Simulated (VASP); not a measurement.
# GaSb in VASP: a series of runs

GaSb is run at these levels: PBEsol; tasks: single point.

Program: VASP 6.6.1. These are calculated values, not measurements. Logs are shortened: lines on timing, memory, paths and dates and some standing lists are left out, and cuts for length are marked.

### Step 1. The cell of the first run

Symmetry: F-43m, No. 216, cubic system. The conventional cell has a = 6.113 Å, b = 6.113 Å, c = 6.113 Å, α = 90.00°, β = 90.00°, γ = 90.00°. Within 3.5 Å of Ga (site symmetry -43m) lie 4 Sb at 2.65 Å. Sb (site symmetry -43m) has 4 Ga at 2.65 Å within 3.5 Å.

### Step 2. Single point, PBEsol

INCAR

```
ALGO     = Normal         # electronic algorithm
EDIFF    = 1E-6           # SCF threshold, eV
ENCUT    = 400            # plane-wave cutoff, eV
GGA      = PS             # functional
GGA_COMPAT= F            
ISIF     = 2              # what is computed and relaxed
ISMEAR   = -1             # smearing method
LASPH    = T              # aspherical terms in the spheres
LCHARG   = F              # write CHGCAR
LREAL    = F              # projectors in reciprocal space
LWAVE    = F              # write WAVECAR
NBANDS   = 26             # bands
NELM     = 120            # most SCF steps
PREC     = Accurate       # precision mode
SIGMA    = 0.05           # smearing width, eV
```

KPOINTS

```
k-points
0
Gamma
  6 6 4
```

POSCAR

```
GaSb
1.0
    3.0566970000      3.0566970000      0.0000000000
   -3.0566970000      3.0566970000      0.0000000000
    0.0000000000      0.0000000000      6.1133930000
Ga Sb
2 2
Direct
    0.0000000000      0.0000000000      0.0000000000
    0.5000000000      0.5000000000      0.5000000000
    0.5000000000      0.0000000000      0.2500000000
    0.0000000000      0.5000000000      0.7500000000
```

Potentials or basis: VASP PAW PBE potentials, release 64 (Ga_d, Sb).

On the command line:

```
$ cat potpaw_PBE.64/Ga_d/POTCAR potpaw_PBE.64/Sb/POTCAR > POTCAR
$ mpirun -np 1 vasp_std > vasp.out
```

OUTCAR:

```text
EDIFF = 1E-6
   ENCUT = 400
   GGA = PS
   ISIF = 2
   ISMEAR = -1
   LASPH = T
   LREAL = F
   NELM = 120
   PREC = Accurate

 ion  position               nearest neighbor table
   1  0.000  0.000  0.000-   3 2.65   4 2.65   4 2.65   3 2.65
   2  0.500  0.500  0.500-   3 2.65   4 2.65   3 2.65   4 2.65
   3  0.500  0.000  0.250-   1 2.65   2 2.65   2 2.65   1 2.65
   4  0.000  0.500  0.750-   1 2.65   2 2.65   1 2.65   2 2.65

  LATTYP: Found a simple tetragonal cell.
 ALAT       =     4.3228223535
 C/A-ratio  =     1.4142133310

  Lattice vectors:

 A1 = (   3.0566970000,   3.0566970000,   0.0000000000)
 A2 = (  -3.0566970000,   3.0566970000,   0.0000000000)
 A3 = (   0.0000000000,   0.0000000000,   6.1133930000)

Analysis of symmetry for initial positions (statically):
=====================================================================
 Subroutine PRICEL returns following result:

  LATTYP: Found a face centered cubic cell.
 ALAT       =     6.1133935000

  Lattice vectors:

 A1 = (   0.0000000000,  -3.0566970000,  -3.0566965000)
 A2 = (   3.0566970000,   0.0000000000,  -3.0566965000)
 A3 = (   3.0566970000,  -3.0566970000,  -0.0000000000)

   2 primitive cells build up your supercell.

 Routine SETGRP: Setting up the symmetry group for a
 simple tetragonal supercell.

 Subroutine GETGRP returns: Found  8 space group operations
 (whereof  8 operations were pure point group operations)
 out of a pool of 16 trial point group operations.

The static configuration has the point symmetry D_2d.

Analysis of symmetry for dynamics (positions and initial velocities):
=====================================================================
 Subroutine PRICEL returns following result:

  LATTYP: Found a face centered cubic cell.
 ALAT       =     6.1133935000

  Lattice vectors:

 A1 = (   0.0000000000,  -3.0566970000,  -3.0566965000)
 A2 = (   3.0566970000,   0.0000000000,  -3.0566965000)
 A3 = (   3.0566970000,  -3.0566970000,  -0.0000000000)

   2 primitive cells build up your supercell.

 Routine SETGRP: Setting up the symmetry group for a
 simple tetragonal supercell.

 Subroutine GETGRP returns: Found  8 space group operations
 (whereof  8 operations were pure point group operations)
 out of a pool of 16 trial point group operations.

The dynamic configuration has the point symmetry D_2d.

 Subroutine INISYM returns: Found  8 space group operations
 (whereof  8 operations are pure point group operations),
 and found     2 'primitive' translations

----------------------------------------------------------------------------------------

                                     Primitive cell

  volume of cell :      57.1199

  direct lattice vectors                    reciprocal lattice vectors
     0.000000000 -3.056697000 -3.056696500    -0.163575258 -0.163575258 -0.163575285
     3.056697000  0.000000000 -3.056696500     0.163575258  0.163575258 -0.163575285
     3.056697000 -3.056697000 -0.000000000     0.163575258 -0.163575258  0.163575285

  length of vectors
     4.322822000  4.322822000  4.322822353     0.283320673  0.283320673  0.283320673

  position of ions in fractional coordinates (direct lattice)
     0.000000000  0.000000000  0.000000000
     0.250000000  0.250000000  0.250000000

  ion indices of the primitive-cell ions
   primitive index   ion index
                 1           1
                 2           3

----------------------------------------------------------------------------------------

 KPOINTS: k-points

Automatic generation of k-mesh.
 Grid dimensions read from file:
 generate k-points for:    6    6    4

 Generating k-lattice:

  Cartesian coordinates                     Fractional coordinates (reciprocal lattice)
     0.027262543  0.027262543  0.000000000     0.166666667  0.000000000  0.000000000
    -0.027262543  0.027262543  0.000000000     0.000000000  0.166666667  0.000000000
     0.000000000  0.000000000  0.040893821     0.000000000  0.000000000  0.250000000

  Length of vectors
     0.038555058  0.038555058  0.040893821

  Shift w.r.t. Gamma in fractional coordinates (k-lattice)
     0.000000000  0.000000000  0.000000000

 Subroutine IBZKPT returns following result:
 ===========================================

 Found     30 irreducible k-points:

 Following reciprocal coordinates:
            Coordinates               Weight
  0.000000  0.000000  0.000000      1.000000
  0.166667  0.000000  0.000000      4.000000
  0.333333  0.000000  0.000000      4.000000
  0.500000  0.000000  0.000000      2.000000
  0.166667  0.166667  0.000000      4.000000
  0.333333  0.166667  0.000000      8.000000
[... 16 lines left out ...]
  0.333333  0.000000  0.500000      4.000000
  0.500000  0.000000  0.500000      2.000000
 [... further k-points ...]
   k-points           NKPTS =     30   k-points in BZ     NKDIM =     30   number of bands    NBANDS=     26
   number of dos      NEDOS =    301   number of ions     NIONS =      4
   total plane-waves  NPLWV =  31360
   dimension x,y,z NGX =    28 NGY =   28 NGZ =   40
   dimension x,y,z NGXF=    56 NGYF=   56 NGZF=   80
   ions per type =               2   2
   NGX,Y,Z   is equivalent  to a cutoff of  10.77, 10.77, 10.88 a.u.
   NGXF,Y,Z  is equivalent  to a cutoff of  21.54, 21.54, 21.75 a.u.
 SYSTEM =  unknown system
   PREC   = accura    normal or accurate (medium, high low for compatibility)
   ISTART =      0    job   : 0-new  1-cont  2-samecut
   ICHARG =      2    charge: 1-file 2-atom 10-const
   ISPIN  =      1    spin polarized calculation?
   LNONCOLLINEAR =      F non collinear calculations
   LSORBIT =      F    spin-orbit coupling
   LASPH  =      T    aspherical Exc in radial PAW
   ENCUT  =  400.0 eV  29.40 Ry    5.42 a.u.   7.05  7.05  9.97*2*pi/ulx,y,z
   NELM   =    120;   NELMIN=  2; NELMDL= -5     # of ELM steps
   EDIFF  = 0.1E-05   stopping-criterion for ELM
   LREAL  =      F    real-space projection
   EDIFFG = 0.1E-04   stopping-criterion for IOM
   NSW    =      0    number of steps for IOM
   IBRION =     -1    ionic relax: 0-MD 1-quasi-New 2-CG
   NFREE  =      0    steps in history (QN), initial steepest desc. (CG)
   ISIF   =      2    stress and relaxation
   ISYM   =      2    0-nonsym 1-usesym 2-fastsym
   POTIM  = 0.5000    time-step for ionic-motion
   TEBEG  =    0.0;   TEEND  =   0.0 temperature during run
   PSTRESS=    0.0 pullay stress
   NELECT =      36.0000    total number of electrons
   NUPDOWN=      -1.0000    fix difference up-down
   EMIN   =  10.00;   EMAX   =-10.00  energy-range for DOS
   EFERMI =   0.00;   METHOD = LEGACY
   ISMEAR =    -1;   SIGMA  =   0.05  broadening in eV -4-tet -1-fermi 0-gaus
   EFERMI_NEDOS =   21; number of points for ismear=-14 and -15
   IALGO  =     38    algorithm
   IMIX   =      4    mixing-type and parameters
     AMIX     =   0.40;   BMIX     =  1.00
     AMIX_MAG =   1.60;   BMIX_MAG =  1.00
  volume/ion in A,a.u.               =      28.56       192.73
  Fermi-wavevector in a.u.,A,eV,Ry     =   1.114046  2.105243 16.886184  1.241100
  Thomas-Fermi vector in A             =   2.250637
   LORBIT       =      0    0 simple, 1 ext, 2 COOP (PROOUT), +10 PAW based schemes
   GGA     = PS    functional components
   LHFCALC =     F    Hartree Fock is set to
   AEXX    =    0.0000 exact exchange contribution
   IVDW    =     0    specifies the selected vdW correction
   LEPSILON=     F    determine dielectric tensor
   LRPA    =     F    only Hartree local field effects (RPA)
 non-spin polarized calculation
  energy-cutoff  :      400.00
  volume of cell :      114.24
 maximum number of plane-waves:      2112
   NGX = 15   NGY = 15   NGZ = 19

 number of electron      36.0000043 magnetization

 Free energy of the ion-electron system (eV)
  ---------------------------------------------------
  ext. energy  EPLUGINS =         0.00000000
  ---------------------------------------------------
  free energy    TOTEN  =       -16.28528496 eV

  energy without entropy =      -16.28342562  energy(sigma->0) =      -16.28435529

 E-fermi :   4.8174     XC(G=0):  -9.2754

 val. band max:        4.7616357133   @ k =   0.0000   0.0000   0.0000
 cond. band min:       5.1063826088   @ k =   0.5000   0.0000   0.5000
 fundamental gap:      0.3447468954
 Fermi energy:         4.8173993031

 k-point     1 :       0.0000    0.0000    0.0000
  band No.  band energies     occupation
      1     -10.2896      2.00000
      2     -10.2446      2.00000
      3     -10.2446      2.00000
      4     -10.2434      2.00000
      5     -10.2196      2.00000
      6     -10.2196      2.00000
[... 18 lines left out ...]
     25      10.3838      0.00000
     26      13.3625      0.00000

 k-point     2 :       0.1667    0.0000    0.0000
  band No.  band energies     occupation
      1     -10.2868      2.00000
      2     -10.2499      2.00000
      3     -10.2428      2.00000
      4     -10.2403      2.00000
      5     -10.2226      2.00000
      6     -10.2211      2.00000
[... 18 lines left out ...]
     25      11.3882      0.00000
     26      12.1201      0.00000

 k-point     3 :       0.3333    0.0000    0.0000
  band No.  band energies     occupation
      1     -10.2806      2.00000
      2     -10.2619      2.00000
      3     -10.2380      2.00000
      4     -10.2348      2.00000
      5     -10.2274      2.00000
      6     -10.2254      2.00000
[... 18 lines left out ...]
     25      10.7431      0.00000
     26      10.7494      0.00000

 k-point     4 :       0.5000    0.0000    0.0000
  band No.  band energies     occupation
      1     -10.2729      2.00000
      2     -10.2729      2.00000
      3     -10.2315      2.00000
      4     -10.2315      2.00000
      5     -10.2307      2.00000
      6     -10.2307      2.00000
[... 18 lines left out ...]
     25       9.7542      0.00000
     26       9.7542      0.00000

 k-point     5 :       0.1667    0.1667    0.0000
  band No.  band energies     occupation
      1     -10.2851      2.00000
      2     -10.2573      2.00000
      3     -10.2384      2.00000
      4     -10.2372      2.00000
      5     -10.2252      2.00000
      6     -10.2210      2.00000
[... 18 lines left out ...]
     25      10.7783      0.00000
     26      10.8353      0.00000

 k-point     6 :       0.3333    0.1667    0.0000
  band No.  band energies     occupation
      1     -10.2821      2.00000
      2     -10.2690      2.00000
      3     -10.2329      2.00000
      4     -10.2315      2.00000
      5     -10.2279      2.00000
      6     -10.2229      2.00000
[... 427 lines left out ...]
 k-point    21 :       0.0000    0.0000    0.5000
  band No.  band energies     occupation
      1     -10.2679      2.00000
      2     -10.2679      2.00000
      3     -10.2323      2.00000
      4     -10.2323      2.00000
      5     -10.2323      2.00000
      6     -10.2323      2.00000
[... 18 lines left out ...]
     25      10.2494      0.00000
     26      10.2494      0.00000

 k-point    22 :       0.1667    0.0000    0.5000
  band No.  band energies     occupation
      1     -10.2681      2.00000
      2     -10.2681      2.00000
      3     -10.2335      2.00000
      4     -10.2335      2.00000
      5     -10.2326      2.00000
      6     -10.2326      2.00000
[... 18 lines left out ...]
     25       9.7704      0.00000
     26       9.7704      0.00000

 k-point    23 :       0.3333    0.0000    0.5000
  band No.  band energies     occupation
      1     -10.2706      2.00000
      2     -10.2706      2.00000
      3     -10.2336      2.00000
      4     -10.2336      2.00000
      5     -10.2332      2.00000
      6     -10.2332      2.00000
[... 18 lines left out ...]
     25      11.0189      0.00000
     26      11.0189      0.00000

 k-point    24 :       0.5000    0.0000    0.5000
  band No.  band energies     occupation
      1     -10.2731      2.00000
      2     -10.2731      2.00000
      3     -10.2336      2.00000
      4     -10.2336      2.00000
      5     -10.2330      2.00000
      6     -10.2330      2.00000
[... 18 lines left out ...]
     25      11.0722      0.00000
     26      11.0722      0.00000

 [... further k-points ...]

------------------------ aborting loop because EDIFF is reached ----------------------------------------

  FORCE on cell =-STRESS in cart. coord.  units (eV):
  Direction    XX          YY          ZZ          XY          YZ          ZX
  --------------------------------------------------------------------------------------
  -------------------------------------------------------------------------------------
  Total        0.0014020      0.0014020     -0.1721736      0.0000000     -0.0000000     -0.0000000
  in kB        0.0196632      0.0196632     -2.4146822      0.0000000     -0.0000000     -0.0000000
  external PRESSURE =      -0.7917853 kB  Pullay stress =       0.0000000 kB

 VOLUME and BASIS-vectors are now :
 -----------------------------------------------------------------------------
  energy-cutoff  :      400.00
  volume of cell :      114.24
      direct lattice vectors                 reciprocal lattice vectors
     3.056697000  3.056697000  0.000000000     0.163575258  0.163575258  0.000000000
    -3.056697000  3.056697000  0.000000000    -0.163575258  0.163575258  0.000000000
     0.000000000  0.000000000  6.113393000     0.000000000  0.000000000  0.163575285

 POSITION                                       TOTAL-FORCE (eV/Angst)
 -----------------------------------------------------------------------------------
      0.00000      0.00000      0.00000         0.000000      0.000000      0.000000
      0.00000      3.05670      3.05670        -0.000000     -0.000000     -0.000000
      1.52835      1.52835      1.52835         0.000000      0.000000      0.000000
     -1.52835      1.52835      4.58504         0.000000      0.000000      0.000000
 -----------------------------------------------------------------------------------
    total drift:                               -0.000000      0.000000      0.000000

  FREE ENERGIE OF THE ION-ELECTRON SYSTEM (eV)
  ---------------------------------------------------
  free  energy   TOTEN  =       -16.2852849609 eV

  energy  without entropy=      -16.2834256243  energy(sigma->0) =      -16.28435529
```

Wall time 83 s (1 thread of Intel Xeon (Emerald Rapids), shared host); peak memory 0.2 GiB.

What came out:

| Property | Result |
| --- | --- |
| Free energy | -16.2853 eV |
| Pressure | -0.1 GPa |
| Band gap on the k mesh | 0.01 eV |

Caveat: the smearing spreads over this small gap; semilocal functionals underestimate gaps, and a narrow one can read as zero; the PAW data sets were made with another functional, which shifts forces and pressure a little; spin-orbit coupling is left out, which moves the levels of the heavy elements. A k mesh can miss the band edges.

### Step 3. Single point, PBEsol

This run uses another cell than the first one, of 28.49 Å³/atom.

INCAR

```
PREC = Accurate ; ENCUT = 400
EDIFF = 1E-6 ; ISMEAR = -1
SIGMA = 0.05 ; LREAL = False
LASPH = True ; NELM = 120
ALGO = Normal ; ISIF = 2
LWAVE = False ; LCHARG = False
GGA = PS ; NBANDS = 26
GGA_COMPAT = False
```

KPOINTS

```
regular mesh
0
Gamma
  6 6 4
```

POSCAR

```
GaSb
1.0
    3.0566970000      3.0566970000      0.0000000000
   -3.0566970000      3.0566970000      0.0000000000
    0.0000000000      0.0000000000      6.0983914067
Ga Sb
2 2
Direct
    0.0000000000      1.0000000000      0.0000000000
    0.5000000000      0.5000000000      0.5000000000
    0.5000000000      0.0000000000      0.2500000000
    0.0000000000      0.5000000000      0.7500000000
```

Potentials or basis: VASP PAW PBE potentials, release 64 (Ga_d, Sb).

On the command line:

```
$ cat potpaw_PBE.64/Ga_d/POTCAR potpaw_PBE.64/Sb/POTCAR > POTCAR
$ mpirun -np 1 vasp_std > vasp.out
```

Run time: 56 s. Hardware: 1 thread of Intel Xeon (Emerald Rapids), shared host; peak memory 0.21 GiB.

It converged, with:

- Free energy: -16.2852 eV
- Pressure: 0.0 GPa
- Band gap on the k mesh: 0.02 eV

Stress tensor (GPa, compression positive):
```
 0.09  0.00  0.00
 0.00  0.09  0.00
 0.00  0.00 -0.05
```

Levels at points of the mesh, in eV from the valence-band top:
```tsv
k point	band 15	band 16	band 17	band 18	band 19	band 20	band 21	band 22
(0.00, 0.00, 0.00)	-2.62	-0.01	-0.01	0.00	0.02	0.81	1.13	2.74
(0.50, 0.00, 0.00)	-3.25	-3.25	-1.26	-1.26	1.94	1.94	4.58	4.58
(0.50, 0.50, 0.00)	-2.61	-2.61	-2.61	-2.61	0.83	0.83	1.15	1.15
(0.00, 0.00, 0.50)	-1.70	-1.70	-1.70	-1.70	1.17	1.17	2.66	2.66
(0.50, 0.00, 0.50)	-1.18	-1.18	-1.17	-1.17	0.35	0.35	3.70	3.70
(0.50, 0.50, 0.50)	-3.41	-3.41	-3.19	-3.19	3.69	3.69	4.25	4.25
```

Caveat: the smearing spreads over this small gap; semilocal functionals underestimate gaps, and a narrow one can read as zero; the PAW data sets were made with another functional, which shifts forces and pressure a little; spin-orbit coupling is left out, which moves the levels of the heavy elements. A k mesh can miss the band edges.

The gap in the log of VASP goes by the Fermi energy; the results here count the filled bands.